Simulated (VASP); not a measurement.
**Cr: single point with PBEsol**

Crystal: Cr.

```xyz
1
Lattice="-1.4059 1.4059 1.4420 1.4059 -1.4059 1.4420 1.4059 1.4059 -1.4420" Properties=species:S:1:pos:R:3 pbc="T T T"
Cr    0.0000    0.0000    0.0000
```

This cell differs from its parent crystal: strain -0.025 along x and y, +0.000 along z.

- Program: VASP 6.6.1
- Task: single point
- Functional: PBEsol
- Potentials or basis: VASP PAW PBE potentials, release 64 (Cr_pv)
- Cutoff: 520 eV
- k mesh: 24 × 24 × 24
- Occupations: gaussian, width 0.15 eV
- Spin: no spin polarisation

The pressure is -6.2 GPa. The band gap on the k mesh is zero (band 6 reaches 13.49 eV, above the bottom of band 7 at 10.21 eV).

Stress tensor (GPa, compression positive):
```
 -3.15   0.00   0.00
  0.00  -3.15   0.00
  0.00   0.00 -12.19
```

Levels at points of the mesh, in eV from the Fermi level:
| k point | band 2 | band 3 | band 4 | band 5 | band 6 | band 7 | band 8 | band 9 | band 10 | band 11 |
| --- | --- | --- | --- | --- | --- | --- | --- | --- | --- | --- |
| (0.00, 0.00, 0.00) | -42.57 | -42.57 | -7.94 | -1.01 | -1.01 | -0.80 | 1.00 | 1.22 | 7.08 | 22.01 |
| (0.50, 0.00, 0.00) | -42.87 | -42.58 | -4.52 | -2.43 | 1.02 | 1.05 | 1.47 | 2.89 | 7.08 | 9.98 |
| (0.50, 0.50, 0.00) | -42.90 | -42.59 | -4.55 | -2.69 | 1.28 | 1.28 | 1.55 | 2.92 | 7.08 | 10.23 |
| (0.50, 0.50, 0.50) | -43.22 | -43.22 | -4.48 | -4.40 | 2.47 | 2.52 | 2.52 | 7.08 | 10.06 | 10.99 |

Wall time 120 s on 1 thread of Intel(R) Xeon(R) Platinum 8375C CPU @ 2.90GHz (Ice Lake), with other jobs on the host, peak memory 0.24 GiB.

Caveat: the cell differs from its parent crystal (strain -0.025 along x and y, +0.000 along z); the PAW data sets were made with another functional, which shifts forces and pressure a little; the run has no spin polarisation. Spin polarisation is off, so any magnetic state and its effect on volume and gap are missing.
